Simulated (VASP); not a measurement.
# MoS2 in VASP: single point with PBEsol+D3(BJ)

Aim: the single point of MoS2 with PBEsol+D3(BJ).

Program: VASP 6.6.1. These are calculated values, not measurements. Logs are shortened: lines on timing, memory, paths and dates and some standing lists are left out, and cuts for length are marked.

### Step 1. The cell of the first run

The cell holds a slab with vacuum, 3 atoms: a = 3.120 Å, b = 3.120 Å, c = 24.460 Å, α = 90.00°, β = 90.00°, γ = 120.00°.

### Step 2. Single point, PBEsol+D3(BJ)

INCAR reads:

```
ALGO = Normal ; DIPOL = 0.5 0.5 0.380
EDIFF = 1E-6 ; ENCUT = 400
GGA = PS ; GGA_COMPAT = F
IDIPOL = 3 ; ISIF = 2
ISMEAR = 0 ; IVDW = 12
LASPH = T ; LCHARG = T
LDIPOL = T ; LELF = T
LREAL = F ; LVACPOTAV = T
LVHAR = T ; LWAVE = F
NBANDS = 20 ; NELM = 120
NELMDL = -8 ; PREC = Accurate
SIGMA = 0.04
```

KPOINTS reads:

```
k-points
0
Gamma
  12 12 1
```

POSCAR reads:

```
MoS2
1.0
    3.1203657833      0.0000000000      0.0000000000
   -1.5601828917      2.7023160375      0.0000000000
    0.0000000000      0.0000000000     24.4600000000
S Mo
2 1
Direct
    0.6666666667      0.3333333333      0.3157166312
    0.6666666667      0.3333333333      0.4433728326
    0.3333333333      0.6666666667      0.3795595341
```

Potentials or basis: VASP PAW PBE potentials, release 64 (S, Mo_sv).

The run is started by

```bash
$ cat potpaw_PBE.64/S/POTCAR potpaw_PBE.64/Mo_sv/POTCAR > POTCAR
$ mpirun -np 1 vasp_std > vasp.out
```

OUTCAR:

```text
EDIFF = 1E-6
   ENCUT = 400
   GGA = PS
   ISIF = 2
   ISMEAR = 0
   IVDW = 12
   LASPH = T
   LREAL = F
   NELM = 120
   NELMDL = -8
   PREC = Accurate
 IVDW          = 12

 ion  position               nearest neighbor table
   1  0.667  0.333  0.316-   3 2.38   3 2.38   3 2.38
   2  0.667  0.333  0.443-   3 2.38   3 2.38   3 2.38
   3  0.333  0.667  0.380-   2 2.38   2 2.38   2 2.38   1 2.38   1 2.38   1 2.38

  LATTYP: Found a hexagonal cell.
 ALAT       =     3.1203657833
 C/A-ratio  =     7.8388245798

  Lattice vectors:

 A1 = (   3.1203657833,   0.0000000000,   0.0000000000)
 A2 = (  -1.5601828917,   2.7023160375,   0.0000000000)
 A3 = (   0.0000000000,   0.0000000000,  24.4600000000)

Analysis of symmetry for initial positions (statically):
=====================================================================
 Subroutine PRICEL returns:
 Original cell was already a primitive cell.

 Routine SETGRP: Setting up the symmetry group for a
 hexagonal supercell.

 Subroutine GETGRP returns: Found  6 space group operations
 (whereof  6 operations were pure point group operations)
 out of a pool of 24 trial point group operations.

The static configuration has the point symmetry C_3v.

Analysis of symmetry for dynamics (positions and initial velocities):
=====================================================================
 Subroutine PRICEL returns:
 Original cell was already a primitive cell.

 Routine SETGRP: Setting up the symmetry group for a
 hexagonal supercell.

 Subroutine GETGRP returns: Found  6 space group operations
 (whereof  6 operations were pure point group operations)
 out of a pool of 24 trial point group operations.

The dynamic configuration has the point symmetry C_3v.

 Subroutine INISYM returns: Found  6 space group operations
 (whereof  6 operations are pure point group operations),
 and found     1 'primitive' translations

----------------------------------------------------------------------------------------

                                     Primitive cell

  volume of cell :     206.2520

  direct lattice vectors                    reciprocal lattice vectors
     3.120365783  0.000000000  0.000000000     0.320475249  0.185026471  0.000000000
    -1.560182892  2.702316038  0.000000000     0.000000000  0.370052942  0.000000000
     0.000000000  0.000000000 24.460000000     0.000000000  0.000000000  0.040883074
[... 81 lines left out ...]
   LREAL  =      F    real-space projection
   EDIFFG = 0.1E-04   stopping-criterion for IOM
   NSW    =      0    number of steps for IOM
   IBRION =     -1    ionic relax: 0-MD 1-quasi-New 2-CG
   NFREE  =      0    steps in history (QN), initial steepest desc. (CG)
   ISIF   =      2    stress and relaxation
   ISYM   =      2    0-nonsym 1-usesym 2-fastsym
   POTIM  = 0.5000    time-step for ionic-motion
   TEBEG  =    0.0;   TEEND  =   0.0 temperature during run
   PSTRESS=    0.0 pullay stress
   NELECT =      26.0000    total number of electrons
   NUPDOWN=      -1.0000    fix difference up-down
   EMIN   =  10.00;   EMAX   =-10.00  energy-range for DOS
   EFERMI =   0.00;   METHOD = LEGACY
   ISMEAR =     0;   SIGMA  =   0.04  broadening in eV -4-tet -1-fermi 0-gaus
   EFERMI_NEDOS =   21; number of points for ismear=-14 and -15
   IALGO  =     38    algorithm
   IMIX   =      4    mixing-type and parameters
     AMIX     =   0.40;   BMIX     =  1.00
     AMIX_MAG =   1.60;   BMIX_MAG =  1.00
  volume/ion in A,a.u.               =      68.75       463.95
  Fermi-wavevector in a.u.,A,eV,Ry     =   0.820855  1.551192  9.167651  0.673803
  Thomas-Fermi vector in A             =   1.931911
   LORBIT       =      0    0 simple, 1 ext, 2 COOP (PROOUT), +10 PAW based schemes
   GGA     = PS    functional components
   LHFCALC =     F    Hartree Fock is set to
   AEXX    =    0.0000 exact exchange contribution
   IVDW    =    12    specifies the selected vdW correction
   LEPSILON=     F    determine dielectric tensor
   LRPA    =     F    only Hartree local field effects (RPA)
 non-spin polarized calculation
 Gauss-broadening in eV      SIGMA  =   0.04
  energy-cutoff  :      400.00
  volume of cell :      206.25
 maximum number of plane-waves:      3771
   NGX = 11   NGY = 11   NGZ = 79

 dipolmoment           0.000000      0.000000     -0.000071 electrons x Angstroem

 number of electron      26.0000005 magnetization

 dipolmoment           0.000000      0.000000      0.000029 electrons x Angstroem

 Free energy of the ion-electron system (eV)
  ---------------------------------------------------
  ext. energy  EPLUGINS =         0.00000000
  ---------------------------------------------------
  free energy    TOTEN  =       -23.41842254 eV

  energy without entropy =      -23.41842254  energy(sigma->0) =      -23.41842254

 E-fermi :  -2.2938     XC(G=0):  -3.2010

 val. band max:       -2.6298906429   @ k =   0.3333   0.3333   0.0000
 cond. band min:      -0.7460941429   @ k =   0.3333   0.3333   0.0000
 fundamental gap:      1.8837964999
 Fermi energy:        -2.2937756458

 k-point     1 :       0.0000    0.0000    0.0000
  band No.  band energies     occupation
      1     -63.3076      2.00000
      2     -37.5391      2.00000
      3     -37.2478      2.00000
      4     -37.2478      2.00000
      5     -16.9273      2.00000
      6     -15.5618      2.00000
[... 426 lines left out ...]
     19       4.9989      0.00000
     20       7.0558      0.00000

------------------------ aborting loop because EDIFF is reached ----------------------------------------

 Edisp (eV)   -0.74858

 E8    (eV) :    -0.4908

  FORCE on cell =-STRESS in cart. coord.  units (eV):
  Direction    XX          YY          ZZ          XY          YZ          ZX
  --------------------------------------------------------------------------------------
  -------------------------------------------------------------------------------------
  Total      -0.16085    -0.16085    -0.00994     0.00000     0.00000     0.00000
  in kB      -1.24945    -1.24945    -0.07725     0.00000     0.00000     0.00000
  external pressure =       -0.86 kB  Pullay stress =        0.00 kB

 VOLUME and BASIS-vectors are now :
 -----------------------------------------------------------------------------
  energy-cutoff  :      400.00
  volume of cell :      206.25
      direct lattice vectors                 reciprocal lattice vectors
     3.120365783  0.000000000  0.000000000     0.320475249  0.185026471  0.000000000
    -1.560182892  2.702316038  0.000000000     0.000000000  0.370052942  0.000000000
     0.000000000  0.000000000 24.460000000     0.000000000  0.000000000  0.040883074

 POSITION                                       TOTAL-FORCE (eV/Angst)
 -----------------------------------------------------------------------------------
      1.56018      0.90077      7.72243         0.000000      0.000000     -0.028211
      1.56018      0.90077     10.84490         0.000000      0.000000      0.039976
     -0.00000      1.80154      9.28403         0.000000     -0.000000     -0.011766
 -----------------------------------------------------------------------------------
    total drift:                                0.000001     -0.000000      0.000174

  FREE ENERGIE OF THE ION-ELECTRON SYSTEM (eV)
  ---------------------------------------------------
  free  energy   TOTEN  =       -24.1670001729 eV

  energy  without entropy=      -24.1670001729  energy(sigma->0) =      -24.16700017

 vacuum level on the upper side and lower side of the slab         3.286         3.286
```

It took 98 s on 1 thread of Intel Xeon 8481C, shared host; peak memory 0.27 GiB.

Results:

```yaml
Free_energy: -24.1670 eV
Largest_force: 0.040 eV/Å
Band_gap_on_the_k_mesh: 1.88 eV
Dispersion_energy_per_atom: -0.250 eV
```

Forces in eV/Å, atoms in the order of the input:
```
S    0.000  0.000 -0.028
S    0.000  0.000  0.040
Mo   0.000  0.000 -0.012
```

Caveat: the PAW data sets were made with another functional, which shifts forces and pressure a little.
